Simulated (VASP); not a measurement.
# Sb in VASP: notebook

Runs on Sb. Level: PBE. Tasks: single point.

Program: VASP 6.6.1. These are calculated values, not measurements. Logs are shortened: lines on timing, memory, paths and dates and some standing lists are left out, and cuts for length are marked.

### 1 The cell of the first run

The typed cell holds 2 atoms: a = 3.048 Å, b = 4.308 Å, c = 4.448 Å, α = 90.00°, β = 90.12°, γ = 90.00°.

### 2 Single point, PBE (biaxial strain in the a-b plane: -2.0 %)

The input, INCAR:

```
PREC = Accurate
ENCUT = 520
EDIFF = 1E-7
ISMEAR = 0
SIGMA = 0.1
LREAL = F
LASPH = T
NELM = 60
ALGO = Fast
ISIF = 2
LWAVE = F
LCHARG = F
GGA = PE
NBANDS = 12
```

The input, KPOINTS:

```
Automatic mesh
0
Gamma
  14 10 10
```

The input, POSCAR:

```
Sb
1.0
    3.0482684069      0.0000000000      0.0000000000
    0.0000000000      4.3084953933      0.0000000000
   -0.0093062883      0.0000000000      4.4478683647
Sb
2
Direct
    0.0001822398      0.7500000000      0.7499297071
    0.9998177602      0.2500000000      0.2500702929
```

Potentials or basis: VASP PAW PBE potentials, release 64 (Sb).

The run is started by

```sh
$ cat potpaw_PBE.64/Sb/POTCAR > POTCAR
$ mpirun -np 1 vasp_std > vasp.out
```

OUTCAR:

```text
PREC = Accurate
   ENCUT = 520
   EDIFF = 1E-7
   ISMEAR = 0
   LREAL = F
   LASPH = T
   NELM = 60
   ISIF = 2
   GGA = PE

 ion  position               nearest neighbor table
   1  0.000  0.750  0.750-   2 3.10   2 3.10   2 3.10   2 3.10
   2  1.000  0.250  0.250-   1 3.10   1 3.10   1 3.10   1 3.10

  LATTYP: Found a simple monoclinic cell.
 ALAT       =     3.0482684069
 B/A-ratio  =     1.4134238913
 C/A-ratio  =     1.4591490993
 COS(beta)  =    -0.0020922984

  Lattice vectors:

 A1 = (   3.0482684069,   0.0000000000,   0.0000000000)
 A2 = (   0.0000000000,   4.3084953933,   0.0000000000)
 A3 = (  -0.0093062883,   0.0000000000,   4.4478683647)

Analysis of symmetry for initial positions (statically):
=====================================================================
 Subroutine PRICEL returns:
 Original cell was already a primitive cell.

 Routine SETGRP: Setting up the symmetry group for a
 simple monoclinic supercell.

 Subroutine GETGRP returns: Found  4 space group operations
 (whereof  2 operations were pure point group operations)
 out of a pool of  4 trial point group operations.

The static configuration has the point symmetry S_2 .
 The point group associated with its full space group is C_2h.

Analysis of symmetry for dynamics (positions and initial velocities):
=====================================================================
 Subroutine PRICEL returns:
 Original cell was already a primitive cell.

 Routine SETGRP: Setting up the symmetry group for a
 simple monoclinic supercell.

 Subroutine GETGRP returns: Found  4 space group operations
 (whereof  2 operations were pure point group operations)
 out of a pool of  4 trial point group operations.

The dynamic configuration has the point symmetry S_2 .
 The point group associated with its full space group is C_2h.

 Subroutine INISYM returns: Found  4 space group operations
 (whereof  2 operations are pure point group operations),
 and found     1 'primitive' translations

----------------------------------------------------------------------------------------

                                     Primitive cell

  volume of cell :      58.4159

  direct lattice vectors                    reciprocal lattice vectors
     3.048268407  0.000000000  0.000000000     0.328055101  0.000000000  0.000686391
     0.000000000  4.308495393  0.000000000     0.000000000  0.232099587  0.000000000
    -0.009306288  0.000000000  4.447868365     0.000000000  0.000000000  0.224826797

  length of vectors
     3.048268407  4.308495393  4.447878100     0.328055819  0.232099587  0.224826797

  position of ions in fractional coordinates (direct lattice)
     0.000182240  0.750000000  0.749929707
     0.999817760  0.250000000  0.250070293

  ion indices of the primitive-cell ions
   primitive index   ion index
                 1           1
                 2           2

----------------------------------------------------------------------------------------

 KPOINTS: Automatic mesh

Automatic generation of k-mesh.
 Grid dimensions read from file:
 generate k-points for:   14   10   10

 Generating k-lattice:

  Cartesian coordinates                     Fractional coordinates (reciprocal lattice)
     0.023432507  0.000000000  0.000049028     0.071428571  0.000000000  0.000000000
     0.000000000  0.023209959  0.000000000     0.000000000  0.100000000  0.000000000
     0.000000000  0.000000000  0.022482680     0.000000000  0.000000000  0.100000000

  Length of vectors
     0.023432559  0.023209959  0.022482680

  Shift w.r.t. Gamma in fractional coordinates (k-lattice)
     0.000000000  0.000000000  0.000000000

 Subroutine IBZKPT returns following result:
 ===========================================

 Found    432 irreducible k-points:

 Following reciprocal coordinates:
            Coordinates               Weight
  0.000000  0.000000  0.000000      1.000000
  0.071429  0.000000 -0.000000      2.000000
  0.142857  0.000000  0.000000      2.000000
  0.214286  0.000000  0.000000      2.000000
  0.285714  0.000000 -0.000000      2.000000
  0.357143  0.000000  0.000000      2.000000
[... 16 lines left out ...]
  0.428571  0.200000  0.000000      4.000000
  0.500000  0.200000 -0.000000      2.000000
 [... further k-points ...]
   k-points           NKPTS =    432   k-points in BZ     NKDIM =    432   number of bands    NBANDS=     12
   number of dos      NEDOS =    301   number of ions     NIONS =      2
   total plane-waves  NPLWV =  27648
   dimension x,y,z NGX =    24 NGY =   32 NGZ =   36
   dimension x,y,z NGXF=    48 NGYF=   64 NGZF=   72
   ions per type =               2
   NGX,Y,Z   is equivalent  to a cutoff of  13.09, 12.35, 13.46 a.u.
   NGXF,Y,Z  is equivalent  to a cutoff of  26.18, 24.69, 26.91 a.u.
 SYSTEM =  unknown system
   PREC   = accura    normal or accurate (medium, high low for compatibility)
   ISTART =      0    job   : 0-new  1-cont  2-samecut
   ICHARG =      2    charge: 1-file 2-atom 10-const
   ISPIN  =      1    spin polarized calculation?
   LNONCOLLINEAR =      F non collinear calculations
   LSORBIT =      F    spin-orbit coupling
   LASPH  =      T    aspherical Exc in radial PAW
   ENCUT  =  520.0 eV  38.22 Ry    6.18 a.u.   5.67  8.01  8.27*2*pi/ulx,y,z
   NELM   =     60;   NELMIN=  2; NELMDL= -5     # of ELM steps
   EDIFF  = 0.1E-06   stopping-criterion for ELM
   LREAL  =      F    real-space projection
   EDIFFG = 0.1E-05   stopping-criterion for IOM
   NSW    =      0    number of steps for IOM
   IBRION =     -1    ionic relax: 0-MD 1-quasi-New 2-CG
   NFREE  =      0    steps in history (QN), initial steepest desc. (CG)
   ISIF   =      2    stress and relaxation
   ISYM   =      2    0-nonsym 1-usesym 2-fastsym
   POTIM  = 0.5000    time-step for ionic-motion
   TEBEG  =    0.0;   TEEND  =   0.0 temperature during run
   PSTRESS=    0.0 pullay stress
   NELECT =      10.0000    total number of electrons
   NUPDOWN=      -1.0000    fix difference up-down
   EMIN   =  10.00;   EMAX   =-10.00  energy-range for DOS
   EFERMI =   0.00;   METHOD = LEGACY
   ISMEAR =     0;   SIGMA  =   0.10  broadening in eV -4-tet -1-fermi 0-gaus
   EFERMI_NEDOS =   21; number of points for ismear=-14 and -15
   IALGO  =     68    algorithm
   IMIX   =      4    mixing-type and parameters
     AMIX     =   0.40;   BMIX     =  1.00
     AMIX_MAG =   1.60;   BMIX_MAG =  1.00
  volume/ion in A,a.u.               =      29.21       197.10
  Fermi-wavevector in a.u.,A,eV,Ry     =   0.909001  1.717764 11.242271  0.826284
  Thomas-Fermi vector in A             =   2.032994
   LORBIT       =      0    0 simple, 1 ext, 2 COOP (PROOUT), +10 PAW based schemes
   GGA     = PE    functional components
   LHFCALC =     F    Hartree Fock is set to
   AEXX    =    0.0000 exact exchange contribution
   IVDW    =     0    specifies the selected vdW correction
   LEPSILON=     F    determine dielectric tensor
   LRPA    =     F    only Hartree local field effects (RPA)
 non-spin polarized calculation
 RMM-DIIS sequential band-by-band and
 Gauss-broadening in eV      SIGMA  =   0.10
  energy-cutoff  :      520.00
  volume of cell :       58.42
 maximum number of plane-waves:      1600
   NGX = 11   NGY = 17   NGZ = 17

 number of electron      10.0000000 magnetization

 Free energy of the ion-electron system (eV)
  ---------------------------------------------------
  ext. energy  EPLUGINS =         0.00000000
  ---------------------------------------------------
  free energy    TOTEN  =        -8.17546961 eV

  energy without entropy =       -8.16962168  energy(sigma->0) =       -8.17254565

 E-fermi :   7.3880     XC(G=0):  -9.7143

 val. band max:        7.3741981296   @ k =   0.4286   0.0000   0.3000
 cond. band min:       7.3887134719   @ k =   0.2143   0.3000   0.1000
 fundamental gap:      0.0145153423
 Fermi energy:         7.3880026813

 k-point     1 :       0.0000    0.0000    0.0000
  band No.  band energies     occupation
      1      -5.1474      2.00000
      2      -0.1419      2.00000
      3       3.5631      2.00000
      4       3.9315      2.00000
      5       9.4919      0.00000
      6      10.5084      0.00000
      7      10.6542      0.00000
      8      11.0262      0.00000
      9      14.2482      0.00000
     10      14.4153      0.00000
     11      15.1338      0.00000
     12      15.8362      0.00000

 k-point     2 :       0.0714    0.0000   -0.0000
  band No.  band energies     occupation
      1      -5.0692      2.00000
      2      -0.0611      2.00000
      3       3.6369      2.00000
      4       4.0053      2.00000
      5       9.5646      0.00000
      6      10.0168      0.00000
      7      10.5867      0.00000
      8      10.7326      0.00000
      9      14.3093      0.00000
     10      14.3395      0.00000
     11      14.8850      0.00000
     12      16.5347      0.00000

 k-point     3 :       0.1429    0.0000    0.0000
  band No.  band energies     occupation
      1      -4.8362      2.00000
      2       0.1811      2.00000
      3       3.8533      2.00000
      4       4.2219      2.00000
      5       8.2171      0.00000
      6       9.7822      0.00000
      7      10.8160      0.00000
      8      10.9619      0.00000
      9      12.6891      0.00000
     10      14.4918      0.00000
     11      15.2788      0.00000
     12      17.2626      0.00000

 k-point     4 :       0.2143    0.0000    0.0000
  band No.  band energies     occupation
      1      -4.4551      2.00000
      2       0.5840      2.00000
      3       4.1962      2.00000
      4       4.5647      2.00000
      5       6.3785      2.00000
      6      10.1416      0.00000
      7      10.8629      0.00000
      8      11.1781      0.00000
      9      11.3242      0.00000
     10      14.7927      0.00000
     11      15.6541      0.00000
     12      15.6719      0.00000

 k-point     5 :       0.2857    0.0000   -0.0000
  band No.  band energies     occupation
      1      -3.9431      2.00000
      2       1.1424      2.00000
      3       4.6323      2.00000
      4       4.6741      2.00000
      5       5.0005      2.00000
      6       9.0938      0.00000
      7      10.6387      0.00000
      8      11.6367      0.00000
      9      11.7834      0.00000
     10      14.2547      0.00000
     11      14.6428      0.00000
     12      15.2039      0.00000
[... 228 lines left out ...]
      1      -3.6432      2.00000
      2       0.2344      2.00000
      3       4.9595      2.00000
      4       5.0068      2.00000
      5       5.4921      2.00000
      6       8.5082      0.00000
      7      10.1100      0.00000
      8      10.2896      0.00000
      9      11.9221      0.00000
     10      14.4864      0.00000
     11      14.5424      0.00000
     12      17.2203      0.00000

 k-point    22 :       0.3571    0.2000    0.0000
  band No.  band energies     occupation
      1      -3.0432      2.00000
      2       0.8862      2.00000
      3       3.4859      2.00000
      4       5.4768      2.00000
      5       5.9071      2.00000
      6       7.0663      1.99999
      7      10.6071      0.00000
      8      10.8425      0.00000
      9      12.3804      0.00000
     10      13.3485      0.00000
     11      13.3780      0.00000
     12      16.6855      0.00000

 k-point    23 :       0.4286    0.2000    0.0000
  band No.  band energies     occupation
      1      -2.4743      2.00000
      2       1.5455      2.00000
      3       2.3844      2.00000
      4       5.5481      2.00000
      5       5.8676      2.00000
      6       6.6637      2.00000
      7      11.0311      0.00000
      8      11.3425      0.00000
      9      12.1590      0.00000
     10      12.5465      0.00000
     11      13.2802      0.00000
     12      15.9641      0.00000

 k-point    24 :       0.5000    0.2000   -0.0000
  band No.  band energies     occupation
      1      -2.2104      2.00000
      2       1.8799      2.00000
      3       1.9417      2.00000
      4       5.0925      2.00000
      5       6.0258      2.00000
      6       6.7882      2.00000
      7      11.2077      0.00000
      8      11.5635      0.00000
      9      11.8763      0.00000
     10      12.2462      0.00000
     11      13.5232      0.00000
     12      15.6493      0.00000

 [... further k-points ...]

------------------------ aborting loop because EDIFF is reached ----------------------------------------

  FORCE on cell =-STRESS in cart. coord.  units (eV):
  Direction    XX          YY          ZZ          XY          YZ          ZX
  --------------------------------------------------------------------------------------
  -------------------------------------------------------------------------------------
  Total        1.2299848      0.4321019      0.1620611      0.0000000      0.0000000      0.0087513
  in kB       33.7349108     11.8513009      4.4448651      0.0000000      0.0000000      0.2400233
  external PRESSURE =      16.6770256 kB  Pullay stress =       0.0000000 kB

 VOLUME and BASIS-vectors are now :
 -----------------------------------------------------------------------------
  energy-cutoff  :      520.00
  volume of cell :       58.42
      direct lattice vectors                 reciprocal lattice vectors
     3.048268407  0.000000000  0.000000000     0.328055101  0.000000000  0.000686391
     0.000000000  4.308495393  0.000000000     0.000000000  0.232099587  0.000000000
    -0.009306288  0.000000000  4.447868365     0.000000000  0.000000000  0.224826797

 POSITION                                       TOTAL-FORCE (eV/Angst)
 -----------------------------------------------------------------------------------
     -0.00642      3.23137      3.33559        -0.000588     -0.000000      0.001266
      3.04539      1.07712      1.11228         0.000588      0.000000     -0.001266
 -----------------------------------------------------------------------------------
    total drift:                               -0.000000      0.000000     -0.000000

  FREE ENERGIE OF THE ION-ELECTRON SYSTEM (eV)
  ---------------------------------------------------
  free  energy   TOTEN  =        -8.1754696124 eV

  energy  without entropy=       -8.1696216796  energy(sigma->0) =       -8.17254565
```

Wall time 4 min (1 thread of Oxide Virtual Turin-like, shared host); peak memory 0.34 GiB.

What came out:

```
Free energy            : -8.1755 eV
Pressure               : 1.7 GPa
Band gap on the k mesh : zero (bands 5 and 6 overlap by 8.67 eV)
```

Stress tensor (GPa, compression positive):
```
3.37 0.00 0.02
0.00 1.19 0.00
0.02 0.00 0.44
```

Levels at points of the mesh, in eV from the Fermi level:
```
           k point  band 1  band 2  band 3  band 4  band 5  band 6  band 7  band 8  band 9  band 10
(0.00, 0.00, 0.00)  -12.54   -7.53   -3.82   -3.46    2.10    3.12    3.27    3.64    6.86     7.03
(0.50, 0.00, 0.00)   -9.90   -5.73   -4.39   -1.80   -1.74   -1.38    4.58    4.91    4.99     5.30
(0.00, 0.50, 0.00)  -10.73  -10.73   -1.57   -1.57   -1.17   -1.17    5.35    5.35    8.44     8.44
(0.50, 0.50, 0.00)   -8.04   -8.04   -4.08   -4.08    0.59    0.59    1.46    1.46    5.40     5.40
(0.00, 0.00, 0.50)  -10.81  -10.81   -1.33   -1.33   -0.86   -0.86    5.29    5.29    7.66     7.66
(0.50, 0.00, 0.50)   -8.13   -8.13   -4.15   -4.15    0.82    0.82    1.79    1.79    5.66     5.66
(0.00, 0.50, 0.50)  -10.10  -10.10   -5.70   -5.70    5.17    5.17    5.67    5.67    9.03     9.03
(0.50, 0.50, 0.50)   -7.30   -7.30   -3.70   -3.70   -3.50   -3.50    2.14    2.14    7.41     7.41
```

Caveat: the cell differs from its parent crystal (biaxial strain in the a-b plane: -2.0 %); spin-orbit coupling is left out, which moves the levels of the heavy elements.

### 3 Single point, PBE (biaxial strain in the a-b plane: -2.0 %, then relaxed in part)

The input, INCAR:

```
SYSTEM = Sb
PREC = Accurate
ENCUT = 520
EDIFF = 1E-7
ISMEAR = 0
SIGMA = 0.1
LREAL = .False.
LASPH = .True.
NELM = 60
ALGO = Fast
ISIF = 2
LWAVE = .False.
LCHARG = .True.
GGA = PE
LELF = .True.
LVHAR = .True.
NBANDS = 12
```

The input, KPOINTS:

```
Automatic mesh
0
Gamma
  14 10 10
  0 0 0
```

The input, POSCAR:

```
Sb
1.0
    3.0482675593      0.0000000000      0.0022731401
    0.0000000000      4.3084953933      0.0000000000
   -0.0059894427      0.0000000000      4.4711296350
Sb
2
Direct
    0.0000004961      0.7500000000      0.7499872578
    0.9999995039      0.2500000000      0.2500127422
```

Potentials or basis: VASP PAW PBE potentials, release 64 (Sb).

The run is started by

```sh
$ cat potpaw_PBE.64/Sb/POTCAR > POTCAR
$ mpirun -np 1 vasp_std > vasp.out
```

Run time: 5.4 min. Hardware: 1 thread of Oxide Virtual Turin-like, shared host; peak memory 0.34 GiB.

It converged, with:

```yaml
Free_energy: -8.1759 eV
Pressure: 1.4 GPa
Band_gap_on_the_k_mesh: zero (bands 5 and 6 overlap by 8.55 eV)
```

Stress tensor (GPa, compression positive):
```
 3.26  0.00  0.01
 0.00  0.83  0.00
 0.01  0.00 -0.02
```

Levels at points of the mesh, in eV from the Fermi level:
```
           k point  band 2  band 3  band 4  band 5  band 6  band 7  band 8  band 9
(0.00, 0.00, 0.00)   -7.55   -3.83   -3.40    2.13    3.08    3.25    3.68    6.85
(0.50, 0.00, 0.00)   -5.69   -4.42   -1.81   -1.74   -1.32    4.56    4.94    5.03
(0.00, 0.50, 0.00)  -10.69   -1.57   -1.57   -1.21   -1.21    5.38    5.38    8.48
(0.50, 0.50, 0.00)   -8.00   -4.05   -4.05    0.58    0.58    1.43    1.43    5.38
(0.00, 0.00, 0.50)  -10.79   -1.30   -1.30   -0.85   -0.85    5.31    5.31    7.58
(0.50, 0.00, 0.50)   -8.10   -4.13   -4.13    0.85    0.85    1.80    1.80    5.68
(0.00, 0.50, 0.50)  -10.09   -5.65   -5.65    5.10    5.10    5.69    5.69    9.00
(0.50, 0.50, 0.50)   -7.28   -3.68   -3.68   -3.45   -3.45    2.16    2.16    7.33
```

Caveat: the cell differs from its parent crystal (biaxial strain in the a-b plane: -2.0 %, then relaxed in part); spin-orbit coupling is left out, which moves the levels of the heavy elements.
